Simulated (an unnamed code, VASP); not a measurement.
## Two plane-wave programs on IrRh4

```
CELL_PARAMETERS angstrom
2.73062 0.00000 0.00000
-1.36531 2.36479 0.00000
0.00000 0.00000 21.97261
ATOMIC_POSITIONS crystal
Ir 0.33333 0.66667 0.75000
Ir 0.66667 0.33333 0.25000
Rh 0.33333 0.66667 0.95028
Rh 0.33333 0.66667 0.15004
Rh 0.33333 0.66667 0.34996
Rh 0.33333 0.66667 0.54972
Rh 0.66667 0.33333 0.04972
Rh 0.66667 0.33333 0.45028
Rh 0.66667 0.33333 0.65004
Rh 0.66667 0.33333 0.84996
```

Alike in both runs: functional PBE; k mesh 18 × 18 × 2; occupations gaussian, width 0.1 eV; no spin polarisation.

The unnamed code relaxed the structure, and its values are those at the end. VASP's run is a single point on that final structure, the one shown.

```csv
,VASP,unnamed code
version,VASP 6.6.1,unnamed code
potentials or method,"VASP PAW PBE potentials, release 64 (Ir, Rh_pv)","scalar-relativistic, plane waves, PAW"
plane-wave cutoff (eV),520,420
valence electrons in the cell,138,170
```

```tsv
	VASP	unnamed code	unnamed code less VASP
gap on the k mesh at the Fermi level (eV)	none	none	-
pressure (GPa)	0.1	0.0	-0.09
rms of the force components (eV/Å)	0.008	0.000	-0.0083
```

A gap of «none» marks a metal or a gap that the smearing closes. VASP's potentials hold 138 valence electrons a cell and the unnamed code's 170, so a difference there can come from the potentials and not from the codes.

Neither program's run includes spin-orbit coupling.

Cost of the runs:

- unnamed code: 8.3 min of wall time on 1 thread of an Intel Xeon Platinum 8259CL (Skylake/Cascade Lake), started by `dft run input.yaml --threads 1 --pin off --max-ram 2560MiB --backend cpu --events-out ev --progress --plain --runs-dir out`.

Each time is that of a single run on a shared host, so it is rough. The unnamed code's time covers its whole relaxation, of 6 steps. The unnamed code was a development build.
